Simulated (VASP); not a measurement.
Wanted: the native input for a VASP 6.6.1 run.

```yaml
Task: single point
Functional: PBE
Potentials_or_basis: VASP PAW PBE potentials, release 64 (Ga_d, Sb)
Cutoff: 500 eV
k_mesh: 4 × 4 × 4
Occupations: gaussian, width 0.2 eV
Spin: no spin polarisation
Dipole_correction: no
Further_INCAR_settings: ALGO = Normal; EDIFF = 1e-06; NBANDS = 22
```

The structure of GaSb3 lies in POSCAR:

```
GaSb3
1.0
    4.7230095800      0.0000000000      0.0000000000
    0.0000000000      4.7230095800      0.0000000000
    0.0000000000      0.0000000000      4.7230095800
Ga Sb
1 3
Direct
    0.5000000000      0.5000000000      0.5000000000
    0.5000000000      0.0000000000      0.0000000000
    0.0000000000      0.5000000000      0.0000000000
    0.0000000000      0.0000000000      0.5000000000
```

The cell was generated, and may not be a known phase.

The input as run:

INCAR

```
SYSTEM = GaSb3
PREC     = Accurate       ! precision mode
ENCUT    = 500            ! plane-wave cutoff, eV
EDIFF    = 1E-6           ! SCF threshold, eV
ISMEAR   = 0              ! smearing method
SIGMA    = 0.2            ! smearing width, eV
LREAL    = .False.        ! projectors in reciprocal space
LASPH    = .True.         ! aspherical terms in the spheres
NELM     = 120            ! most SCF steps
ALGO     = Normal         ! electronic algorithm
ISIF     = 2              ! what is computed and relaxed
LWAVE    = .False.        ! write WAVECAR
LCHARG   = .False.        ! write CHGCAR
GGA      = PE             ! functional
NBANDS   = 22             ! bands
GGA_COMPAT= .False.
```

KPOINTS

```
regular mesh
0
Gamma
  4 4 4
  0 0 0
```

Potentials or basis: VASP PAW PBE potentials, release 64 (Ga_d, Sb).

The run is started by

```console
$ cat potpaw_PBE.64/Ga_d/POTCAR potpaw_PBE.64/Sb/POTCAR > POTCAR
$ mpirun -np 1 vasp_std > vasp.out
```

Results of the run:

```
Pressure               : -0.1 GPa
Band gap on the k mesh : zero (bands 14 and 15 overlap by 4.90 eV)
```

Caveat: spin-orbit coupling is left out, which moves the levels of the heavy elements.

It used 20 s of CPU time on 1 thread of Intel Xeon 8481C, on a shared host.
